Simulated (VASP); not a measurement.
# Ir (Fm-3m) in VASP: single point with r2SCAN

Aim: the single point of Ir with r2SCAN.

All numbers are computed with VASP 6.6.1; they aren't measurements. Logs are shortened: lines on timing, memory, paths and dates and some standing lists are left out, and cuts for length are marked.

**1. The cell of the first run**

It takes space group Fm-3m (No. 225, cubic). The conventional cell has a = 3.685 Å, b = 3.685 Å, c = 3.685 Å, α = 90.00°, β = 90.00°, γ = 90.00°. Ir (site symmetry m-3m) has 12 Ir at 2.61 Å within 3.4 Å.

**2. Single point, r2SCAN (12.51 Å³/atom)**

Input file POSCAR:

```
Ir
1.0
    0.0000000000      1.8426360244      1.8426360244
    1.8426360244      0.0000000000      1.8426360244
    1.8426360244      1.8426360244      0.0000000000
Ir
1
Direct
    0.0000000000      0.0000000000      0.0000000000
```

Input file INCAR.step1:

```
PREC     = Accurate       # precision mode
ENCUT    = 550            # plane-wave cutoff, eV
ISMEAR   = -1             # smearing method
SIGMA    = 0.1            # smearing width, eV
LREAL    = F              # projectors in reciprocal space
LASPH    = T              # aspherical terms in the spheres
NELM     = 120            # most SCF steps
NBANDS   = 10             # bands
GGA      = PE             # functional
ALGO     = Normal         # electronic algorithm
EDIFF    = 1E-5           # SCF threshold, eV
LWAVE    = T              # write WAVECAR
LCHARG   = F              # write CHGCAR
GGA_COMPAT= F
```

Input file INCAR.step2:

```
PREC     = Accurate       # precision mode
ENCUT    = 550            # plane-wave cutoff, eV
EDIFF    = 1E-6           # SCF threshold, eV
ISMEAR   = -1             # smearing method
SIGMA    = 0.1            # smearing width, eV
LREAL    = F              # projectors in reciprocal space
LASPH    = T              # aspherical terms in the spheres
NELM     = 120            # most SCF steps
ALGO     = Normal         # electronic algorithm
ISIF     = 2              # what is computed and relaxed
LWAVE    = F              # write WAVECAR
LCHARG   = T              # write CHGCAR
METAGGA  = R2SCAN         # meta-GGA
LMIXTAU  = T            
LELF     = T              # ELF
LVHAR    = T            
NBANDS   = 10             # bands
ISTART   = 1            
GGA_COMPAT= F
```

Input file KPOINTS:

```
Automatic mesh
0
Gamma
  23 23 23
```

Potentials or basis: VASP PAW PBE potentials, release 64 (Ir).

On the command line:

```bash
cat potpaw_PBE.64/Ir/POTCAR > POTCAR
cp INCAR.step1 INCAR
mpirun -np 1 vasp_std > vasp.out
cp INCAR.step2 INCAR
mpirun -np 1 vasp_std > vasp.out
```

OUTCAR:

```text
PREC = Accurate
   ENCUT = 550
   EDIFF = 1E-6
   ISMEAR = -1
   LREAL = F
   LASPH = T
   NELM = 120
   ISIF = 2
   METAGGA = R2SCAN
   ISTART = 1

 ion  position               nearest neighbor table
   1  0.000  0.000  0.000-

  LATTYP: Found a face centered cubic cell.
 ALAT       =     3.6852720488

  Lattice vectors:

 A1 = (   0.0000000000,   1.8426360244,   1.8426360244)
 A2 = (   1.8426360244,   0.0000000000,   1.8426360244)
 A3 = (   1.8426360244,   1.8426360244,   0.0000000000)

Analysis of symmetry for initial positions (statically):
=====================================================================
 Subroutine PRICEL returns:
 Original cell was already a primitive cell.

 Routine SETGRP: Setting up the symmetry group for a
 face centered cubic supercell.

 Subroutine GETGRP returns: Found 48 space group operations
 (whereof 48 operations were pure point group operations)
 out of a pool of 48 trial point group operations.

The static configuration has the point symmetry O_h .

Analysis of symmetry for dynamics (positions and initial velocities):
=====================================================================
 Subroutine PRICEL returns:
 Original cell was already a primitive cell.

 Routine SETGRP: Setting up the symmetry group for a
 face centered cubic supercell.

 Subroutine GETGRP returns: Found 48 space group operations
 (whereof 48 operations were pure point group operations)
 out of a pool of 48 trial point group operations.

The dynamic configuration has the point symmetry O_h .

 Subroutine INISYM returns: Found 48 space group operations
 (whereof 48 operations are pure point group operations),
 and found     1 'primitive' translations

----------------------------------------------------------------------------------------

                                     Primitive cell

  volume of cell :      12.5126

  direct lattice vectors                    reciprocal lattice vectors
     0.000000000  1.842636024  1.842636024    -0.271350388  0.271350388  0.271350388
     1.842636024  0.000000000  1.842636024     0.271350388 -0.271350388  0.271350388
     1.842636024  1.842636024  0.000000000     0.271350388  0.271350388 -0.271350388

  length of vectors
     2.605880856  2.605880856  2.605880856     0.469992659  0.469992659  0.469992659

  position of ions in fractional coordinates (direct lattice)
     0.000000000  0.000000000  0.000000000

  ion indices of the primitive-cell ions
   primitive index   ion index
                 1           1

----------------------------------------------------------------------------------------

 KPOINTS: Automatic mesh

Automatic generation of k-mesh.
 Grid dimensions read from file:
 generate k-points for:   23   23   23

 Generating k-lattice:

  Cartesian coordinates                     Fractional coordinates (reciprocal lattice)
    -0.011797843  0.011797843  0.011797843     0.043478261  0.000000000  0.000000000
     0.011797843 -0.011797843  0.011797843     0.000000000  0.043478261  0.000000000
     0.011797843  0.011797843 -0.011797843     0.000000000  0.000000000  0.043478261

  Length of vectors
     0.020434463  0.020434463  0.020434463

  Shift w.r.t. Gamma in fractional coordinates (k-lattice)
     0.000000000  0.000000000  0.000000000

 Subroutine IBZKPT returns following result:
 ===========================================

 Found    364 irreducible k-points:

 Following reciprocal coordinates:
            Coordinates               Weight
  0.000000  0.000000  0.000000      1.000000
  0.043478  0.000000  0.000000      8.000000
  0.086957  0.000000  0.000000      8.000000
  0.130435  0.000000  0.000000      8.000000
  0.173913  0.000000  0.000000      8.000000
  0.217391  0.000000  0.000000      8.000000
[... 16 lines left out ...]
  0.478261  0.043478  0.000000     24.000000
 -0.478261  0.043478  0.000000     24.000000
 [... further k-points ...]
   k-points           NKPTS =    364   k-points in BZ     NKDIM =    364   number of bands    NBANDS=     10
   number of dos      NEDOS =    301   number of ions     NIONS =      1
   total plane-waves  NPLWV =   8000
   dimension x,y,z NGX =    20 NGY =   20 NGZ =   20
   dimension x,y,z NGXF=    40 NGYF=   40 NGZF=   40
   ions per type =               1
   NGX,Y,Z   is equivalent  to a cutoff of  12.76, 12.76, 12.76 a.u.
   NGXF,Y,Z  is equivalent  to a cutoff of  25.52, 25.52, 25.52 a.u.
 SYSTEM =  unknown system
   PREC   = accura    normal or accurate (medium, high low for compatibility)
   ISTART =      1    job   : 0-new  1-cont  2-samecut
   ICHARG =      0    charge: 1-file 2-atom 10-const
   ISPIN  =      1    spin polarized calculation?
   LNONCOLLINEAR =      F non collinear calculations
   LSORBIT =      F    spin-orbit coupling
   LASPH  =      T    aspherical Exc in radial PAW
   ENCUT  =  550.0 eV  40.42 Ry    6.36 a.u.   4.98  4.98  4.98*2*pi/ulx,y,z
   NELM   =    120;   NELMIN=  2; NELMDL=  0     # of ELM steps
   EDIFF  = 0.1E-05   stopping-criterion for ELM
   LREAL  =      F    real-space projection
   EDIFFG = 0.1E-04   stopping-criterion for IOM
   NSW    =      0    number of steps for IOM
   IBRION =     -1    ionic relax: 0-MD 1-quasi-New 2-CG
   NFREE  =      0    steps in history (QN), initial steepest desc. (CG)
   ISIF   =      2    stress and relaxation
   ISYM   =      2    0-nonsym 1-usesym 2-fastsym
   POTIM  = 0.5000    time-step for ionic-motion
   TEBEG  =    0.0;   TEEND  =   0.0 temperature during run
   PSTRESS=    0.0 pullay stress
   NELECT =       9.0000    total number of electrons
   NUPDOWN=      -1.0000    fix difference up-down
   EMIN   =  10.00;   EMAX   =-10.00  energy-range for DOS
   EFERMI =   0.00;   METHOD = LEGACY
   ISMEAR =    -1;   SIGMA  =   0.10  broadening in eV -4-tet -1-fermi 0-gaus
   EFERMI_NEDOS =   21; number of points for ismear=-14 and -15
   IALGO  =     38    algorithm
   IMIX   =      4    mixing-type and parameters
     AMIX     =   0.40;   BMIX     =  1.00
     AMIX_MAG =   1.60;   BMIX_MAG =  1.00
  volume/ion in A,a.u.               =      12.51        84.44
  Fermi-wavevector in a.u.,A,eV,Ry     =   1.466806  2.771862 29.273218  2.151521
  Thomas-Fermi vector in A             =   2.582500
   LORBIT       =      0    0 simple, 1 ext, 2 COOP (PROOUT), +10 PAW based schemes
   METAGGA = R2SCAN    functional components
   LHFCALC =     F    Hartree Fock is set to
   AEXX    =    0.0000 exact exchange contribution
   IVDW    =     0    specifies the selected vdW correction
   LEPSILON=     F    determine dielectric tensor
   LRPA    =     F    only Hartree local field effects (RPA)
 non-spin polarized calculation
  energy-cutoff  :      550.00
  volume of cell :       12.51
 maximum number of plane-waves:       378
   NGX =  9   NGY =  9   NGZ =  9

 number of electron       9.0000000 magnetization

 Free energy of the ion-electron system (eV)
  ---------------------------------------------------
  ext. energy  EPLUGINS =         0.00000000
  ---------------------------------------------------
  free energy    TOTEN  =       -52.03643537 eV

  energy without entropy =      -52.01552641  energy(sigma->0) =      -52.02598089

 E-fermi :  12.4341     XC(G=0): -16.1868

 val. band max:       12.4008736920   @ k =  -0.3043   0.2609   0.0870
 cond. band min:      12.4409140218   @ k =  -0.3478   0.3043   0.0000
 fundamental gap:      0.0400403297
 Fermi energy:        12.4341021126

 k-point     1 :       0.0000    0.0000    0.0000
  band No.  band energies     occupation
      1      -0.4844      2.00000
      2       7.6255      2.00000
      3       7.6255      2.00000
      4       7.6255      2.00000
      5      10.9385      2.00000
      6      10.9385      2.00000
      7      27.2173      0.00000
      8      33.8683      0.00000
      9      33.8683      0.00000
     10      33.8683      0.00000

 k-point     2 :       0.0435    0.0000    0.0000
  band No.  band energies     occupation
      1      -0.3833      2.00000
      2       7.5657      2.00000
      3       7.6716      2.00000
      4       7.6716      2.00000
      5      10.9052      2.00000
      6      10.9052      2.00000
      7      27.4016      0.00000
      8      33.3506      0.00000
      9      34.0403      0.00000
     10      34.0403      0.00000

 k-point     3 :       0.0870    0.0000    0.0000
  band No.  band energies     occupation
      1      -0.0872      2.00000
      2       7.4035      2.00000
      3       7.7994      2.00000
      4       7.7994      2.00000
      5      10.8213      2.00000
      6      10.8213      2.00000
      7      27.9266      0.00000
      8      32.2202      0.00000
      9      34.5466      0.00000
     10      34.5466      0.00000

 k-point     4 :       0.1304    0.0000    0.0000
  band No.  band energies     occupation
      1       0.3797      2.00000
      2       7.1879      2.00000
      3       7.9736      2.00000
      4       7.9736      2.00000
      5      10.7359      2.00000
      6      10.7359      2.00000
      7      28.6902      0.00000
      8      30.9706      0.00000
      9      35.3594      0.00000
     10      35.3594      0.00000
[... 222 lines left out ...]
 k-point    22 :       0.4348    0.0435    0.0000
  band No.  band energies     occupation
      1       2.7238      2.00000
      2       7.4312      2.00000
      3       7.6285      2.00000
      4      10.0680      2.00000
      5      13.3863      0.00015
      6      13.4280      0.00010
      7      22.7605      0.00000
      8      27.5630      0.00000
      9      34.8074      0.00000
     10      35.4559      0.00000

 k-point    23 :       0.4783    0.0435    0.0000
  band No.  band energies     occupation
      1       2.6936      2.00000
      2       7.3536      2.00000
      3       7.5344      2.00000
      4      10.8137      2.00000
      5      13.6307      0.00001
      6      13.9036      0.00000
      7      21.7848      0.00000
      8      27.1477      0.00000
      9      34.3544      0.00000
     10      34.5948      0.00000

 k-point    24 :      -0.4783    0.0435    0.0000
  band No.  band energies     occupation
      1       2.6846      2.00000
      2       7.3430      2.00000
      3       7.5007      2.00000
      4      11.0404      2.00000
      5      13.5896      0.00002
      6      14.1293      0.00000
      7      21.5017      0.00000
      8      27.0479      0.00000
      9      34.1994      0.00000
     10      34.4115      0.00000

 [... further k-points ...]
[... 5 lines left out ...]
  --------------------------------------------------------------------------------------
  -------------------------------------------------------------------------------------
  Total        5.5324711      5.5324711      5.5324711      0.0000000      0.0000000      0.0000000
  in kB      708.4041042    708.4041042    708.4041042      0.0000000      0.0000000      0.0000000
  external PRESSURE =     708.4041042 kB  Pullay stress =       0.0000000 kB

 VOLUME and BASIS-vectors are now :
 -----------------------------------------------------------------------------
  energy-cutoff  :      550.00
  volume of cell :       12.51
      direct lattice vectors                 reciprocal lattice vectors
     0.000000000  1.842636024  1.842636024    -0.271350388  0.271350388  0.271350388
     1.842636024  0.000000000  1.842636024     0.271350388 -0.271350388  0.271350388
     1.842636024  1.842636024  0.000000000     0.271350388  0.271350388 -0.271350388

 POSITION                                       TOTAL-FORCE (eV/Angst)
 -----------------------------------------------------------------------------------
      0.00000      0.00000      0.00000         0.000000     -0.000000      0.000000
 -----------------------------------------------------------------------------------
    total drift:                                0.000000      0.000000      0.000000

  FREE ENERGIE OF THE ION-ELECTRON SYSTEM (eV)
  ---------------------------------------------------
  free  energy   TOTEN  =       -52.0364353742 eV

  energy  without entropy=      -52.0155264051  energy(sigma->0) =      -52.02598089
```

Wall time 3.3 min (1 thread of Intel Xeon 8481C, shared host); peak memory 0.17 GiB.

Results:

```yaml
Free_energy: -52.0364 eV
Pressure: 70.8 GPa
Band_gap_on_the_k_mesh: zero (an odd number of electrons rules out a gap without spin polarisation)
```

Levels at points of the mesh, in eV from the Fermi level:
| k point | band 1 | band 2 | band 3 | band 4 | band 5 | band 6 | band 7 | band 8 | band 9 |
| --- | --- | --- | --- | --- | --- | --- | --- | --- | --- |
| (0.00, 0.00, 0.00) | -12.92 | -4.81 | -4.81 | -4.81 | -1.50 | -1.50 | 14.78 | 21.43 | 21.43 |

Caveat: the cell stands under pressure; the PAW data sets were made with another functional, which shifts forces and pressure a little; spin-orbit coupling is left out, which moves the levels of the heavy elements.

The gap in the log of VASP goes by the Fermi energy; the results here count the filled bands.